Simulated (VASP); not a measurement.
# ScAl3 (Pm-3m) in VASP: a series of runs

The runs below take ScAl3 through single point, with PBE.

All numbers are computed with VASP 6.6.1; they aren't measurements. Logs are shortened: lines on timing, memory, paths and dates and some standing lists are left out, and cuts for length are marked.

### 1 The cell of the first run

It takes space group Pm-3m (No. 221, cubic). The conventional cell has a = 4.146 Å, b = 4.146 Å, c = 4.146 Å, α = 90.00°, β = 90.00°, γ = 90.00°. Within 3.9 Å of Sc (site symmetry m-3m) lie 12 Al at 2.93 Å. Within 3.9 Å of Al (site symmetry 4/mmm) lie 4 Sc at 2.93 Å and 8 Al at 2.93 Å.

### 2 Single point, PBE (17.82 Å³/atom)

File INCAR:

```
SYSTEM = ScAl3
PREC     = Accurate       ! precision mode
ENCUT    = 500            ! plane-wave cutoff, eV
EDIFF    = 1E-6           ! SCF threshold, eV
ISMEAR   = 0              ! smearing method
SIGMA    = 0.1            ! smearing width, eV
LREAL    = .FALSE.        ! projectors in reciprocal space
LASPH    = .TRUE.         ! aspherical terms in the spheres
NELM     = 120            ! most SCF steps
ALGO     = Normal         ! electronic algorithm
ISIF     = 2              ! what is computed and relaxed
LWAVE    = .FALSE.        ! write WAVECAR
LCHARG   = .TRUE.         ! write CHGCAR
GGA      = PE             ! functional
LELF     = .TRUE.         ! ELF
LVHAR    = .TRUE.       
NBANDS   = 18             ! bands
GGA_COMPAT= .FALSE.
```

File KPOINTS:

```
regular mesh
0
G
  10 10 10
  0 0 0
```

File POSCAR:

```
ScAl3
1.0
    4.1459800773      0.0000000000      0.0000000000
    0.0000000000      4.1459800773      0.0000000000
    0.0000000000      0.0000000000      4.1459800773
Sc Al
1 3
Direct
    0.0000000000      0.0000000000      0.0000000000
    0.5000000000      0.0000000000      0.5000000000
    0.0000000000      0.5000000000      0.5000000000
    0.5000000000      0.5000000000      0.0000000000
```

Potentials or basis: VASP PAW PBE potentials, release 64 (Sc_sv, Al).

Run with:

```bash
> cat potpaw_PBE.64/Sc_sv/POTCAR potpaw_PBE.64/Al/POTCAR > POTCAR
> mpirun -np 1 vasp_std > vasp.out
```

OUTCAR:

```text
SYSTEM = ScAl3
   PREC = Accurate
   ENCUT = 500
   EDIFF = 1E-6
   ISMEAR = 0
   LREAL = .FALSE.
   LASPH = .TRUE.
   NELM = 120
   ISIF = 2
   GGA = PE

 ion  position               nearest neighbor table
   1  0.000  0.000  0.000-   2 2.93   3 2.93   4 2.93   2 2.93   3 2.93   3 2.93   4 2.93   3 2.93
                             2 2.93   4 2.93   2 2.93   4 2.93
   2  0.500  0.000  0.500-   1 2.93   3 2.93   4 2.93   1 2.93   4 2.93   3 2.93   4 2.93   4 2.93
                             1 2.93   3 2.93   1 2.93   3 2.93
   3  0.000  0.500  0.500-   1 2.93   2 2.93   4 2.93   1 2.93   4 2.93   1 2.93   2 2.93   1 2.93
                             2 2.93   4 2.93   4 2.93   2 2.93
   4  0.500  0.500  0.000-   1 2.93   2 2.93   3 2.93   2 2.93   3 2.93   1 2.93   2 2.93   2 2.93
                             1 2.93   3 2.93   3 2.93   1 2.93

  LATTYP: Found a simple cubic cell.
 ALAT       =     4.1459800773

  Lattice vectors:

 A1 = (   4.1459800773,   0.0000000000,   0.0000000000)
 A2 = (   0.0000000000,   4.1459800773,   0.0000000000)
 A3 = (   0.0000000000,   0.0000000000,   4.1459800773)

Analysis of symmetry for initial positions (statically):
=====================================================================
 Subroutine PRICEL returns:
 Original cell was already a primitive cell.

 Routine SETGRP: Setting up the symmetry group for a
 simple cubic supercell.

 Subroutine GETGRP returns: Found 48 space group operations
 (whereof 48 operations were pure point group operations)
 out of a pool of 48 trial point group operations.

The static configuration has the point symmetry O_h .

Analysis of symmetry for dynamics (positions and initial velocities):
=====================================================================
 Subroutine PRICEL returns:
 Original cell was already a primitive cell.

 Routine SETGRP: Setting up the symmetry group for a
 simple cubic supercell.

 Subroutine GETGRP returns: Found 48 space group operations
 (whereof 48 operations were pure point group operations)
 out of a pool of 48 trial point group operations.

The dynamic configuration has the point symmetry O_h .

 Subroutine INISYM returns: Found 48 space group operations
 (whereof 48 operations are pure point group operations),
 and found     1 'primitive' translations

----------------------------------------------------------------------------------------

                                     Primitive cell

  volume of cell :      71.2659

  direct lattice vectors                    reciprocal lattice vectors
     4.145980077  0.000000000  0.000000000     0.241197493  0.000000000  0.000000000
     0.000000000  4.145980077  0.000000000     0.000000000  0.241197493  0.000000000
     0.000000000  0.000000000  4.145980077     0.000000000  0.000000000  0.241197493

  length of vectors
     4.145980077  4.145980077  4.145980077     0.241197493  0.241197493  0.241197493

  position of ions in fractional coordinates (direct lattice)
     0.000000000  0.000000000  0.000000000
     0.500000000  0.000000000  0.500000000
     0.000000000  0.500000000  0.500000000
     0.500000000  0.500000000  0.000000000

  ion indices of the primitive-cell ions
   primitive index   ion index
                 1           1
                 2           2
                 3           3
                 4           4

----------------------------------------------------------------------------------------

 KPOINTS: regular mesh

Automatic generation of k-mesh.
 Grid dimensions read from file:
 generate k-points for:   10   10   10

 Generating k-lattice:

  Cartesian coordinates                     Fractional coordinates (reciprocal lattice)
     0.024119749  0.000000000  0.000000000     0.100000000  0.000000000  0.000000000
     0.000000000  0.024119749  0.000000000     0.000000000  0.100000000  0.000000000
     0.000000000  0.000000000  0.024119749     0.000000000  0.000000000  0.100000000

  Length of vectors
     0.024119749  0.024119749  0.024119749

  Shift w.r.t. Gamma in fractional coordinates (k-lattice)
     0.000000000  0.000000000  0.000000000

 Subroutine IBZKPT returns following result:
 ===========================================

 Found     56 irreducible k-points:

 Following reciprocal coordinates:
            Coordinates               Weight
  0.000000  0.000000  0.000000      1.000000
  0.100000  0.000000  0.000000      6.000000
  0.200000  0.000000  0.000000      6.000000
  0.300000  0.000000  0.000000      6.000000
  0.400000  0.000000  0.000000      6.000000
  0.500000  0.000000  0.000000      3.000000
[... 16 lines left out ...]
  0.200000  0.100000  0.100000     24.000000
  0.300000  0.100000  0.100000     24.000000
 [... further k-points ...]
   k-points           NKPTS =     56   k-points in BZ     NKDIM =     56   number of bands    NBANDS=     18
   number of dos      NEDOS =    301   number of ions     NIONS =      4
   total plane-waves  NPLWV =  27000
   dimension x,y,z NGX =    30 NGY =   30 NGZ =   30
   dimension x,y,z NGXF=    60 NGYF=   60 NGZF=   60
   ions per type =               1   3
   NGX,Y,Z   is equivalent  to a cutoff of  12.03, 12.03, 12.03 a.u.
   NGXF,Y,Z  is equivalent  to a cutoff of  24.06, 24.06, 24.06 a.u.
 SYSTEM =  ScAl3
   PREC   = accura    normal or accurate (medium, high low for compatibility)
   ISTART =      0    job   : 0-new  1-cont  2-samecut
   ICHARG =      2    charge: 1-file 2-atom 10-const
   ISPIN  =      1    spin polarized calculation?
   LNONCOLLINEAR =      F non collinear calculations
   LSORBIT =      F    spin-orbit coupling
   LASPH  =      T    aspherical Exc in radial PAW
   ENCUT  =  500.0 eV  36.75 Ry    6.06 a.u.   7.56  7.56  7.56*2*pi/ulx,y,z
   NELM   =    120;   NELMIN=  2; NELMDL= -5     # of ELM steps
   EDIFF  = 0.1E-05   stopping-criterion for ELM
   LREAL  =      F    real-space projection
   EDIFFG = 0.1E-04   stopping-criterion for IOM
   NSW    =      0    number of steps for IOM
   IBRION =     -1    ionic relax: 0-MD 1-quasi-New 2-CG
   NFREE  =      0    steps in history (QN), initial steepest desc. (CG)
   ISIF   =      2    stress and relaxation
   ISYM   =      2    0-nonsym 1-usesym 2-fastsym
   POTIM  = 0.5000    time-step for ionic-motion
   TEBEG  =    0.0;   TEEND  =   0.0 temperature during run
   PSTRESS=    0.0 pullay stress
   NELECT =      20.0000    total number of electrons
   NUPDOWN=      -1.0000    fix difference up-down
   EMIN   =  10.00;   EMAX   =-10.00  energy-range for DOS
   EFERMI =   0.00;   METHOD = LEGACY
   ISMEAR =     0;   SIGMA  =   0.10  broadening in eV -4-tet -1-fermi 0-gaus
   EFERMI_NEDOS =   21; number of points for ismear=-14 and -15
   IALGO  =     38    algorithm
   IMIX   =      4    mixing-type and parameters
     AMIX     =   0.40;   BMIX     =  1.00
     AMIX_MAG =   1.60;   BMIX_MAG =  1.00
  volume/ion in A,a.u.               =      17.82       120.23
  Fermi-wavevector in a.u.,A,eV,Ry     =   1.071826  2.025457 15.630522  1.148811
  Thomas-Fermi vector in A             =   2.207578
   LORBIT       =      0    0 simple, 1 ext, 2 COOP (PROOUT), +10 PAW based schemes
   GGA     = PE    functional components
   LHFCALC =     F    Hartree Fock is set to
   AEXX    =    0.0000 exact exchange contribution
   IVDW    =     0    specifies the selected vdW correction
   LEPSILON=     F    determine dielectric tensor
   LRPA    =     F    only Hartree local field effects (RPA)
 non-spin polarized calculation
 Gauss-broadening in eV      SIGMA  =   0.10
  energy-cutoff  :      500.00
  volume of cell :       71.27
 maximum number of plane-waves:      1856
   NGX = 15   NGY = 15   NGZ = 15

 number of electron      19.9999997 magnetization

 Free energy of the ion-electron system (eV)
  ---------------------------------------------------
  ext. energy  EPLUGINS =         0.00000000
  ---------------------------------------------------
  free energy    TOTEN  =       -19.28506237 eV

  energy without entropy =      -19.27787170  energy(sigma->0) =      -19.28146703

 E-fermi :   6.9093     XC(G=0): -10.2537

 val. band max:        6.8626867224   @ k =   0.2000   0.2000   0.1000
 cond. band min:       6.9276106517   @ k =   0.4000   0.1000   0.1000
 fundamental gap:      0.0649239293
 Fermi energy:         6.9092668021

 k-point     1 :       0.0000    0.0000    0.0000
  band No.  band energies     occupation
      1     -42.2213      2.00000
      2     -20.9090      2.00000
      3     -20.9090      2.00000
      4     -20.9090      2.00000
      5      -2.9134      2.00000
      6       4.3228      2.00000
[... 10 lines left out ...]
     17      11.9952      0.00000
     18      11.9952      0.00000

 k-point     2 :       0.1000    0.0000    0.0000
  band No.  band energies     occupation
      1     -42.2212      2.00000
      2     -20.9115      2.00000
      3     -20.9087      2.00000
      4     -20.9087      2.00000
      5      -2.8243      2.00000
      6       3.5512      2.00000
[... 10 lines left out ...]
     17      12.0613      0.00000
     18      12.0614      0.00000

 k-point     3 :       0.2000    0.0000    0.0000
  band No.  band energies     occupation
      1     -42.2209      2.00000
      2     -20.9181      2.00000
      3     -20.9082      2.00000
      4     -20.9082      2.00000
      5      -2.5594      2.00000
      6       2.4174      2.00000
[... 10 lines left out ...]
     17      11.9214      0.00000
     18      11.9214      0.00000

 k-point     4 :       0.3000    0.0000    0.0000
  band No.  band energies     occupation
      1     -42.2206      2.00000
      2     -20.9262      2.00000
      3     -20.9076      2.00000
      4     -20.9076      2.00000
      5      -2.1281      2.00000
      6       1.3053      2.00000
[... 10 lines left out ...]
     17      11.3884      0.00000
     18      12.4262      0.00000

 k-point     5 :       0.4000    0.0000    0.0000
  band No.  band energies     occupation
      1     -42.2203      2.00000
      2     -20.9327      2.00000
      3     -20.9071      2.00000
      4     -20.9071      2.00000
      5      -1.5591      2.00000
      6       0.3125      2.00000
[... 10 lines left out ...]
     17      10.9279      0.00000
     18      11.8915      0.00000

 k-point     6 :       0.5000    0.0000    0.0000
  band No.  band energies     occupation
      1     -42.2202      2.00000
      2     -20.9352      2.00000
      3     -20.9069      2.00000
      4     -20.9069      2.00000
      5      -1.1035      2.00000
      6      -0.2863      2.00000
[... 307 lines left out ...]
 k-point    21 :       0.5000    0.5000    0.0000
  band No.  band energies     occupation
      1     -42.2193      2.00000
      2     -20.9316      2.00000
      3     -20.9316      2.00000
      4     -20.9048      2.00000
      5       0.3064      2.00000
      6       1.3299      2.00000
[... 10 lines left out ...]
     17      11.8746      0.00000
     18      12.0832      0.00000

 k-point    22 :       0.1000    0.1000    0.1000
  band No.  band energies     occupation
      1     -42.2210      2.00000
      2     -20.9113      2.00000
      3     -20.9109      2.00000
      4     -20.9109      2.00000
      5      -2.6474      2.00000
      6       3.5337      2.00000
[... 10 lines left out ...]
     17      12.2191      0.00000
     18      12.3164      0.00000

 k-point    23 :       0.2000    0.1000    0.1000
  band No.  band energies     occupation
      1     -42.2207      2.00000
      2     -20.9176      2.00000
      3     -20.9106      2.00000
      4     -20.9103      2.00000
      5      -2.3855      2.00000
      6       2.5439      2.00000
[... 10 lines left out ...]
     17      11.6969      0.00000
     18      12.0687      0.00000

 k-point    24 :       0.3000    0.1000    0.1000
  band No.  band energies     occupation
      1     -42.2204      2.00000
      2     -20.9256      2.00000
      3     -20.9099      2.00000
      4     -20.9097      2.00000
      5      -1.9595      2.00000
      6       1.4542      2.00000
[... 10 lines left out ...]
     17      11.5166      0.00000
     18      12.2535      0.00000

 [... further k-points ...]

------------------------ aborting loop because EDIFF is reached ----------------------------------------

  FORCE on cell =-STRESS in cart. coord.  units (eV):
  Direction    XX          YY          ZZ          XY          YZ          ZX
  --------------------------------------------------------------------------------------
  -------------------------------------------------------------------------------------
  Total       -1.0692665     -1.0692665     -1.0692665      0.0000000      0.0000000      0.0000000
  in kB      -24.0389186    -24.0389186    -24.0389186      0.0000000      0.0000000      0.0000000
  external PRESSURE =     -24.0389186 kB  Pullay stress =       0.0000000 kB

 VOLUME and BASIS-vectors are now :
 -----------------------------------------------------------------------------
  energy-cutoff  :      500.00
  volume of cell :       71.27
      direct lattice vectors                 reciprocal lattice vectors
     4.145980077  0.000000000  0.000000000     0.241197493  0.000000000  0.000000000
     0.000000000  4.145980077  0.000000000     0.000000000  0.241197493  0.000000000
     0.000000000  0.000000000  4.145980077     0.000000000  0.000000000  0.241197493

 POSITION                                       TOTAL-FORCE (eV/Angst)
 -----------------------------------------------------------------------------------
      0.00000      0.00000      0.00000         0.000000      0.000000      0.000000
      2.07299      0.00000      2.07299         0.000000      0.000000      0.000000
      0.00000      2.07299      2.07299         0.000000      0.000000      0.000000
      2.07299      2.07299      0.00000         0.000000      0.000000      0.000000
 -----------------------------------------------------------------------------------
    total drift:                                0.000000     -0.000000      0.000000

  FREE ENERGIE OF THE ION-ELECTRON SYSTEM (eV)
  ---------------------------------------------------
  free  energy   TOTEN  =       -19.2850623686 eV

  energy  without entropy=      -19.2778716960  energy(sigma->0) =      -19.28146703
```

Run time: 57 s. Hardware: 1 thread of Intel Xeon 8481C, shared host; peak memory 0.21 GiB.

What came out:

```yaml
Free_energy: -19.2851 eV
Pressure: -2.4 GPa
Band_gap_on_the_k_mesh: zero (bands 10 and 11 overlap by 3.70 eV)
```

Levels at points of the mesh, in eV from the Fermi level:
```tsv
k point	band 6	band 7	band 8	band 9	band 10	band 11	band 12	band 13	band 14	band 15
(0.00, 0.00, 0.00)	-2.59	-2.59	-1.80	-1.80	-1.80	1.26	1.27	1.27	1.27	4.43
(0.50, 0.00, 0.00)	-7.20	-1.66	-1.66	-1.40	0.62	0.93	0.93	1.35	1.58	2.06
(0.50, 0.50, 0.00)	-5.58	-5.58	-4.27	-0.52	-0.52	1.18	1.32	1.99	2.39	3.28
(0.50, 0.50, 0.50)	-4.74	-4.74	-4.33	-2.92	-2.92	-2.92	0.85	2.49	2.49	3.81
```

### 3 Single point, PBE (18.85 Å³/atom)

This run uses another cell than the first one, of 18.85 Å³/atom.

File INCAR:

```
PREC = Accurate ; ENCUT = 500
EDIFF = 1E-6 ; ISMEAR = 0
SIGMA = 0.1 ; LREAL = F
LASPH = T ; NELM = 120
ALGO = Normal ; ISIF = 2
LWAVE = F ; LCHARG = F
GGA = PE ; NBANDS = 18
GGA_COMPAT = F
```

File KPOINTS:

```
Automatic mesh
0
Gamma
  10 10 10
```

File POSCAR:

```
ScAl3
1.0
    4.2249700558      0.0000000000      0.0000000000
    0.0000000000      4.2249700558      0.0000000000
    0.0000000000      0.0000000000      4.2249700558
Sc Al
1 3
Direct
    0.0000000000      0.0000000000      0.0000000000
    0.5000000000      0.0000000000      0.5000000000
    0.0000000000      0.5000000000      0.5000000000
    0.5000000000      0.5000000000      0.0000000000
```

Potentials or basis: VASP PAW PBE potentials, release 64 (Sc_sv, Al).

Run with:

```bash
> cat potpaw_PBE.64/Sc_sv/POTCAR potpaw_PBE.64/Al/POTCAR > POTCAR
> mpirun -np 1 vasp_std > vasp.out
```

Run time: 25 s. Hardware: 1 thread of Intel Xeon 8481C, shared host; peak memory 0.21 GiB.

Results (log left out):

| Property | Result |
| --- | --- |
| Free energy | -19.1723 eV |
| Pressure | -6.2 GPa |
| Band gap on the k mesh | zero (bands 10 and 11 overlap by 3.53 eV) |

Levels at points of the mesh, in eV from the Fermi level:
```tsv
k point	band 7	band 8	band 9	band 10	band 11	band 12	band 13	band 14
(0.00, 0.00, 0.00)	-2.52	-1.75	-1.75	-1.75	1.24	1.24	1.24	1.27
(0.50, 0.00, 0.00)	-1.57	-1.57	-1.28	0.33	0.88	0.88	1.36	1.51
(0.50, 0.50, 0.00)	-5.47	-4.12	-0.47	-0.47	1.19	1.26	1.87	2.24
(0.50, 0.50, 0.50)	-4.64	-4.12	-2.84	-2.84	-2.84	0.74	2.35	2.35
```

Caveat: the cell stands under tension.

### 4 Single point, PBE, collinear spin

This run uses another cell than the first one, of 17.08 Å³/atom.

File INCAR:

```
PREC = Accurate
ENCUT = 500
EDIFF = 1E-6
ISMEAR = 0
SIGMA = 0.1
LREAL = False
LASPH = True
NELM = 200
ALGO = Normal
ISIF = 2
LWAVE = False
LCHARG = False
ISPIN = 2
MAGMOM = 1 0 0 0
LORBIT = 11
LMAXMIX = 4
GGA = PE
NBANDS = 22
GGA_COMPAT = False
```

File KPOINTS:

```
regular mesh
0
Gamma
  4 4 4
```

File POSCAR:

```
ScAl3
1.0
    4.0878065700      0.0000000000      0.0000000000
    0.0000000000      4.0878065700      0.0000000000
    0.0000000000      0.0000000000      4.0878065700
Sc Al
1 3
Direct
    0.0000000000      0.0000000000      0.0000000000
    0.5000000000      0.0000000000      0.5000000000
    0.0000000000      0.5000000000      0.5000000000
    0.5000000000      0.5000000000      0.0000000000
```

Run with:

```bash
> cat potpaw_PBE.64/Sc_sv/POTCAR potpaw_PBE.64/Al/POTCAR > POTCAR
> mpirun -np 1 vasp_std > vasp.out
```

Run time: 30 s. Hardware: 1 thread of Intel Xeon 8481C, shared host; peak memory 0.19 GiB.

The run converged. Its results:

```yaml
Free_energy: -19.1748 eV
Pressure: 1.4 GPa
Band_gap_on_the_k_mesh: zero (filled and empty bands overlap)
Net_moment: 0.00 μB per cell
Valence_electrons_inside_the_program's_atomic_spheres: Sc 9.62; Al 0.80
```

Levels at points of the mesh, in eV from the Fermi level:
Spin up:
```tsv
k point	band 8	band 9	band 10	band 11	band 12	band 13
(0.00, 0.00, 0.00)	-1.84	-1.84	-1.84	1.24	1.27	1.27
(0.50, 0.00, 0.00)	-1.74	-1.51	0.84	0.97	0.97	1.34
(0.50, 0.50, 0.00)	-4.39	-0.57	-0.57	1.18	1.35	2.06
(0.50, 0.50, 0.50)	-4.49	-2.99	-2.99	-2.99	0.93	2.59
```
Spin down:
| k point | band 7 | band 8 | band 9 | band 10 | band 11 | band 12 | band 13 | band 14 |
| --- | --- | --- | --- | --- | --- | --- | --- | --- |
| (0.00, 0.00, 0.00) | -2.65 | -1.84 | -1.84 | -1.84 | 1.25 | 1.27 | 1.27 | 1.27 |
| (0.50, 0.00, 0.00) | -1.74 | -1.74 | -1.51 | 0.84 | 0.97 | 0.97 | 1.34 | 1.61 |
| (0.50, 0.50, 0.00) | -5.66 | -4.39 | -0.57 | -0.57 | 1.18 | 1.35 | 2.06 | 2.48 |
| (0.50, 0.50, 0.50) | -4.83 | -4.49 | -2.99 | -2.99 | -2.99 | 0.93 | 2.59 | 2.59 |

Caveat: the k points lie up to 0.38 Å⁻¹ apart, too coarse for converged energies and pressures of a metal.

### 5 Summary

```tsv
spin	cell	k mesh	gap on the mesh (eV)	pressure (GPa)
off	a = 4.146 Å, 4 atoms	10 × 10 × 10	none	-2.4
off	a = 4.225 Å, 4 atoms	10 × 10 × 10	none	-6.2
collinear	a = 4.088 Å, 4 atoms	4 × 4 × 4	none	1.4
```

Alike in all rows: task single point; level PBE; potentials or basis VASP PAW PBE potentials, release 64 (Sc_sv, Al); cutoff (eV) 500; smearing gaussian 0.1 eV.

Caveats: some runs use coarse meshes; the cell stands under tension (at least some runs).

Absolute energies hang on the potentials; compare differences alone.

The gap in the log of VASP goes by the Fermi energy; the results here count the filled bands.